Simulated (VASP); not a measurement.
# In2SiS (P3m1) in VASP: notebook

The runs below take In2SiS through single point, with PBE.

Everything below comes from runs of VASP 6.6.1. Logs are shortened: lines on timing, memory, paths and dates and some standing lists are left out, and cuts for length are marked.

## 1. The cell of the first run

The structure is trigonal, space group P3m1 (No. 156). The conventional cell has a = 4.332 Å, b = 4.332 Å, c = 6.891 Å, α = 90.00°, β = 90.00°, γ = 120.00°. In (site symmetry 3m) has 1 Si at 2.60 Å and 3 S at 2.70 Å within 3.4 Å. Within 3.4 Å of In (site symmetry 3m) lie 3 Si at 2.57 Å and 1 S at 2.69 Å. Si (site symmetry 3m) has 4 In at 2.57 to 2.60 Å within 3.4 Å. S (site symmetry 3m) has 4 In at 2.69 to 2.70 Å within 3.6 Å.

## 2. Single point, PBE

The input, INCAR:

```
  PREC = Accurate
  ENCUT = 500
  EDIFF = 1E-6
  ISMEAR = 0
  SIGMA = 0.15
  LREAL = False
  LASPH = True
  NELM = 120
  ALGO = Normal
  ISIF = 2
  LWAVE = False
  LCHARG = True
  GGA = PE
  LELF = True
  LVHAR = True
  NBANDS = 26
  GGA_COMPAT = False
```

The input, KPOINTS:

```
regular mesh
0
Gamma
  4 4 2
```

The input, POSCAR:

```
In2SiS
1.0
    4.3321303596      0.0000000000      0.0000000000
   -2.1660651798      3.7517349439      0.0000000000
    0.0000000000      0.0000000000      6.8912911782
In Si S
2 1 1
Direct
    0.6666666667      0.3333333333      0.3661500284
    0.0000000000      0.0000000000      0.9054547141
    0.6666666667      0.3333333333     -0.0112636691
    0.0000000000      0.0000000000      0.5146589266
```

Potentials or basis: VASP PAW PBE potentials, release 64 (In_d, Si, S).

Run with:

```sh
$ cat potpaw_PBE.64/In_d/POTCAR potpaw_PBE.64/Si/POTCAR potpaw_PBE.64/S/POTCAR > POTCAR
$ mpirun -np 1 vasp_std > vasp.out
```

OUTCAR:

```text
PREC = Accurate
   ENCUT = 500
   EDIFF = 1E-6
   ISMEAR = 0
   LREAL = False
   LASPH = True
   NELM = 120
   ISIF = 2
   GGA = PE

 ion  position               nearest neighbor table
   1  0.667  0.333  0.366-   3 2.60   4 2.70   4 2.70   4 2.70
   2  0.000  0.000  0.905-   3 2.57   3 2.57   3 2.57   4 2.69
   3  0.667  0.333  0.989-   2 2.57   2 2.57   2 2.57   1 2.60
   4  0.000  0.000  0.515-   2 2.69   1 2.70   1 2.70   1 2.70

  LATTYP: Found a hexagonal cell.
 ALAT       =     4.3321303596
 C/A-ratio  =     1.5907395683

  Lattice vectors:

 A1 = (   4.3321303596,   0.0000000000,   0.0000000000)
 A2 = (  -2.1660651798,   3.7517349439,   0.0000000000)
 A3 = (   0.0000000000,   0.0000000000,   6.8912911782)

Analysis of symmetry for initial positions (statically):
=====================================================================
 Subroutine PRICEL returns:
 Original cell was already a primitive cell.

 Routine SETGRP: Setting up the symmetry group for a
 hexagonal supercell.

 Subroutine GETGRP returns: Found  6 space group operations
 (whereof  6 operations were pure point group operations)
 out of a pool of 24 trial point group operations.

The static configuration has the point symmetry C_3v.

Analysis of symmetry for dynamics (positions and initial velocities):
=====================================================================
 Subroutine PRICEL returns:
 Original cell was already a primitive cell.

 Routine SETGRP: Setting up the symmetry group for a
 hexagonal supercell.

 Subroutine GETGRP returns: Found  6 space group operations
 (whereof  6 operations were pure point group operations)
 out of a pool of 24 trial point group operations.

The dynamic configuration has the point symmetry C_3v.

 Subroutine INISYM returns: Found  6 space group operations
 (whereof  6 operations are pure point group operations),
 and found     1 'primitive' translations

----------------------------------------------------------------------------------------

                                     Primitive cell

  volume of cell :     112.0042

  direct lattice vectors                    reciprocal lattice vectors
     4.332130360  0.000000000  0.000000000     0.230833312  0.133271675  0.000000000
    -2.166065180  3.751734944  0.000000000     0.000000000  0.266543350  0.000000000
     0.000000000  0.000000000  6.891291178     0.000000000  0.000000000  0.145110687
[... 70 lines left out ...]
   NELM   =    120;   NELMIN=  2; NELMDL= -5     # of ELM steps
   EDIFF  = 0.1E-05   stopping-criterion for ELM
   LREAL  =      F    real-space projection
   EDIFFG = 0.1E-04   stopping-criterion for IOM
   NSW    =      0    number of steps for IOM
   IBRION =     -1    ionic relax: 0-MD 1-quasi-New 2-CG
   NFREE  =      0    steps in history (QN), initial steepest desc. (CG)
   ISIF   =      2    stress and relaxation
   ISYM   =      2    0-nonsym 1-usesym 2-fastsym
   POTIM  = 0.5000    time-step for ionic-motion
   TEBEG  =    0.0;   TEEND  =   0.0 temperature during run
   PSTRESS=    0.0 pullay stress
   NELECT =      36.0000    total number of electrons
   NUPDOWN=      -1.0000    fix difference up-down
   EMIN   =  10.00;   EMAX   =-10.00  energy-range for DOS
   EFERMI =   0.00;   METHOD = LEGACY
   ISMEAR =     0;   SIGMA  =   0.15  broadening in eV -4-tet -1-fermi 0-gaus
   EFERMI_NEDOS =   21; number of points for ismear=-14 and -15
   IALGO  =     38    algorithm
   IMIX   =      4    mixing-type and parameters
     AMIX     =   0.40;   BMIX     =  1.00
     AMIX_MAG =   1.60;   BMIX_MAG =  1.00
  volume/ion in A,a.u.               =      28.00       188.96
  Fermi-wavevector in a.u.,A,eV,Ry     =   1.121410  2.119157 17.110133  1.257559
  Thomas-Fermi vector in A             =   2.258063
   LORBIT       =      0    0 simple, 1 ext, 2 COOP (PROOUT), +10 PAW based schemes
   GGA     = PE    functional components
   LHFCALC =     F    Hartree Fock is set to
   AEXX    =    0.0000 exact exchange contribution
   IVDW    =     0    specifies the selected vdW correction
   LEPSILON=     F    determine dielectric tensor
   LRPA    =     F    only Hartree local field effects (RPA)
 non-spin polarized calculation
 Gauss-broadening in eV      SIGMA  =   0.15
  energy-cutoff  :      500.00
  volume of cell :      112.00
 maximum number of plane-waves:      2862
 NGX is ok and might be reduce to    32
   NGX = 15   NGY = 15   NGZ = 25

 number of electron      36.0000009 magnetization

 Free energy of the ion-electron system (eV)
  ---------------------------------------------------
  ext. energy  EPLUGINS =         0.00000000
  ---------------------------------------------------
  free energy    TOTEN  =       -14.95286746 eV

  energy without entropy =      -14.93402634  energy(sigma->0) =      -14.94344690

 E-fermi :   5.0815     XC(G=0):  -8.7853

 val. band max:        5.0646054213   @ k =   0.0000   0.0000   0.5000
 cond. band min:       5.1965612064   @ k =   0.0000   0.0000   0.0000
 fundamental gap:      0.1319557851
 Fermi energy:         5.0814853561

 k-point     1 :       0.0000    0.0000    0.0000
  band No.  band energies     occupation
      1     -10.2901      2.00000
      2     -10.2392      2.00000
      3     -10.2392      2.00000
      4     -10.1518      2.00000
      5     -10.1518      2.00000
      6      -9.6496      2.00000
[... 221 lines left out ...]
     25      10.4254      0.00000
     26      10.5734      0.00000

------------------------ aborting loop because EDIFF is reached ----------------------------------------

  FORCE on cell =-STRESS in cart. coord.  units (eV):
  Direction    XX          YY          ZZ          XY          YZ          ZX
  --------------------------------------------------------------------------------------
  -------------------------------------------------------------------------------------
  Total        0.4798451      0.4798451      0.3284804     -0.0000000      0.0000000      0.0000000
  in kB        6.8640012      6.8640012      4.6987879     -0.0000000      0.0000000      0.0000000
  external PRESSURE =       6.1422635 kB  Pullay stress =       0.0000000 kB

 VOLUME and BASIS-vectors are now :
 -----------------------------------------------------------------------------
  energy-cutoff  :      500.00
  volume of cell :      112.00
      direct lattice vectors                 reciprocal lattice vectors
     4.332130360  0.000000000  0.000000000     0.230833312  0.133271675  0.000000000
    -2.166065180  3.751734944  0.000000000     0.000000000  0.266543350  0.000000000
     0.000000000  0.000000000  6.891291178     0.000000000  0.000000000  0.145110687

 POSITION                                       TOTAL-FORCE (eV/Angst)
 -----------------------------------------------------------------------------------
      2.16607      1.25058      2.52325        -0.000000      0.000000     -0.043665
      0.00000      0.00000      6.23975         0.000000     -0.000000      0.060972
      2.16607      1.25058      6.81367         0.000000      0.000000      0.006369
      0.00000      0.00000      3.54666         0.000000     -0.000000     -0.023676
 -----------------------------------------------------------------------------------
    total drift:                               -0.000000      0.000001     -0.000453

  FREE ENERGIE OF THE ION-ELECTRON SYSTEM (eV)
  ---------------------------------------------------
  free  energy   TOTEN  =       -14.9528674619 eV

  energy  without entropy=      -14.9340263436  energy(sigma->0) =      -14.94344690
```

stdout:

```text
POSCAR found type information on POSCAR InSiS
 POSCAR found :  3 types and       4 ions
 scaLAPACK will be used
 LDA part: xc-table for (Slater+PW92), standard interpolation
 POSCAR, INCAR and KPOINTS ok, starting setup
 FFT: planning ... GRIDC
 FFT: planning ... GRID_SOFT
 FFT: planning ... GRID
 WAVECAR not read
 entering main loop
```

It took 22 s on 1 thread of Intel Xeon 8259CL, shared host; peak memory 0.22 GiB.

What came out:

- Free energy: -14.9529 eV
- Pressure: 0.6 GPa
- Largest force: 0.061 eV/Å
- Band gap on the k mesh: zero (bands 18 and 19 overlap by 0.13 eV)

Forces in eV/Å, atoms in the order of the input:
```
In   0.000  0.000 -0.044
In   0.000  0.000  0.061
Si   0.000  0.000  0.006
S    0.000  0.000 -0.024
```

Caveat: the k points lie up to 0.46 Å⁻¹ apart; semilocal functionals underestimate gaps, and a narrow one can read as zero; spin-orbit coupling is left out, which moves the levels of the heavy elements.

## 3. Single point, PBE

This run uses another cell than the first one, of 28.44 Å³/atom.

The input, INCAR:

```
ALGO = Normal ; EDIFF = 1E-6
ENCUT = 500 ; GGA = PE
GGA_COMPAT = False ; ISIF = 2
ISMEAR = 0 ; LASPH = True
LCHARG = False ; LREAL = False
LWAVE = False ; NBANDS = 26
NELM = 120 ; PREC = Accurate
SIGMA = 0.15
```

The input, KPOINTS:

```
k-points
0
Gamma
  4 4 2
```

The input, POSCAR:

```
In2SiS
1.0
    4.3629371699     -0.0000000030      0.0000000000
   -2.1814685824      3.7784144258      0.0000000000
    0.0000000000      0.0000000000      6.8999171079
In Si S
2 1 1
Direct
    0.0000000000      0.0000000000      0.9008888773
    0.6666666667      0.3333333333      0.3593324804
    0.6666666667      0.3333333333      0.9814961244
    0.0000000000      0.0000000000      0.5082815079
```

Potentials or basis: VASP PAW PBE potentials, release 64 (In_d, Si, S).

Run with:

```sh
$ cat potpaw_PBE.64/In_d/POTCAR potpaw_PBE.64/Si/POTCAR potpaw_PBE.64/S/POTCAR > POTCAR
$ mpirun -np 1 vasp_std > vasp.out
```

It took 23 s on 1 thread of Intel Xeon 8259CL, shared host; peak memory 0.22 GiB.

The run converged. Its results:

```
Free energy            : -14.9565 eV
Pressure               : -0.1 GPa
Largest force          : 0.028 eV/Å
Band gap on the k mesh : zero (bands 18 and 19 overlap by 0.13 eV)
```

Forces on the atoms (eV/Å):
```
In   0.000  0.000  0.028
In   0.000  0.000 -0.011
Si   0.000  0.000  0.008
S    0.000  0.000 -0.025
```

Stress tensor (GPa, compression positive):
```
-0.18  0.00  0.00
 0.00 -0.18  0.00
 0.00  0.00  0.01
```

Levels at points of the mesh, in eV from the Fermi level:
```
           k point  band 16  band 17  band 18  band 19  band 20  band 21
(0.00, 0.00, 0.00)    -1.71    -0.99     0.10     0.10     1.17     2.94
(0.50, 0.00, 0.00)    -3.75    -2.45    -1.13     0.47     1.82     2.55
(0.00, 0.00, 0.50)    -3.05    -0.05    -0.03    -0.03     1.39     3.26
(0.50, 0.00, 0.50)    -3.03    -2.07    -1.38     0.63     1.09     2.13
```

Caveat: the k points lie up to 0.46 Å⁻¹ apart; semilocal functionals underestimate gaps, and a narrow one can read as zero; spin-orbit coupling is left out, which moves the levels of the heavy elements.

The gap in the log of VASP goes by the Fermi energy; the results here count the filled bands.